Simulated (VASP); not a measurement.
Here is a VASP 6.6.1 calculation.

The input INCAR:

```
PREC = Accurate
ENCUT = 1350
EDIFF = 1E-6
ISMEAR = 0
SIGMA = 0.02
LREAL = False
LASPH = True
NELM = 120
ALGO = Normal
ISIF = 2
LWAVE = False
LCHARG = False
GGA = PE
NBANDS = 19
GGA_COMPAT = False
```

Contents of KPOINTS:

```
regular mesh
0
Gamma
  6 6 6
```

File POSCAR:

```
BaF2
1.0
    0.0000000000      3.0914533338      3.0914533338
    3.0914533338      0.0000000000      3.0914533338
    3.0914533338      3.0914533338      0.0000000000
Ba F
1 2
Direct
    0.0000000000      0.0000000000      0.0000000000
    0.2500000000      0.2500000000      0.2500000000
    0.7500000000      0.7500000000      0.7500000000
```

Potentials or basis: VASP PAW PBE potentials, release 64 (Ba_sv, F_h).

Command:

```sh
$ cat potpaw_PBE.64/Ba_sv/POTCAR potpaw_PBE.64/F_h/POTCAR > POTCAR
$ mpirun -np 1 vasp_std > vasp.out
```

Question: Estimate the band gap on the k mesh.

Answer: 6.82 eV (least direct gap 6.89 eV).

Question: What does it give for the pressure?

Answer: 2.8 GPa.

Caveat: spin-orbit coupling is left out, which moves the levels of the heavy elements. A k mesh can miss the band edges.

Run time: the PBE single point behind this (3 atoms in its input) needed 68 s (wall time) on one MPI rank of AMD EPYC 7R13 (Zen 3). The host was shared with other jobs.
